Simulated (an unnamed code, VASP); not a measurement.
## InPd in VASP and in the unnamed code

```
CELL_PARAMETERS angstrom
3.30526 0.00000 0.00000
0.00000 3.30526 0.00000
0.00000 0.00000 3.30526
ATOMIC_POSITIONS crystal
In 0.97846 0.00000 0.00000
Pd 0.52324 0.50000 0.50000
```

Change from the starting cell: mode 4 frozen in at -0.077 Å, strain +e along z and -e/2 along x and y +0.0000.

Alike in both runs: task single point; functional PBE; k mesh 14 × 14 × 14; occupations gaussian, width 0.15 eV; no spin polarisation.

```csv
,VASP,unnamed code
version,VASP 6.6.1,unnamed code
potentials or method,"VASP PAW PBE potentials, release 64 (In_d, Pd)","scalar-relativistic, plane waves, PAW"
plane-wave cutoff (eV),520,420
valence electrons in the cell,23,31
```

```csv
,VASP,unnamed code,unnamed code less VASP
gap on the k mesh at the Fermi level (eV),none,none,-
pressure (GPa),0.9,0.9,0.00
"traceless stress, the component that is largest in VASP (GPa)",-0.51,-0.51,+0.004
rms of the force components (eV/Å),0.304,0.299,-0.0045
```

Atom by atom the forces differ by 0.004 eV/Å (rms over components). A gap of «none» marks a metal or a gap that the smearing closes. VASP's potentials hold 23 valence electrons a cell and the unnamed code's 31, so a difference there can come from the potentials and not from the codes.

How long it took:

|  | VASP | unnamed code |
| --- | --- | --- |
| wall time | not given | 8 s |
| run on | 1 core | 1 thread |
| processor | virtual AMD Turin | Intel Xeon 6975P-C (Granite Rapids) |
| launch command | `mpirun -np 1 vasp_std > vasp.out` | `dft run input.yaml --threads 1 --pin off --max-ram 2048MiB --backend cpu --events-out ev --progress --plain --runs-dir out` |

Each run was timed once on a shared host, so it is rough. A time includes anything else that the run computed. The unnamed code was a development build. These times show the scale of the cost.
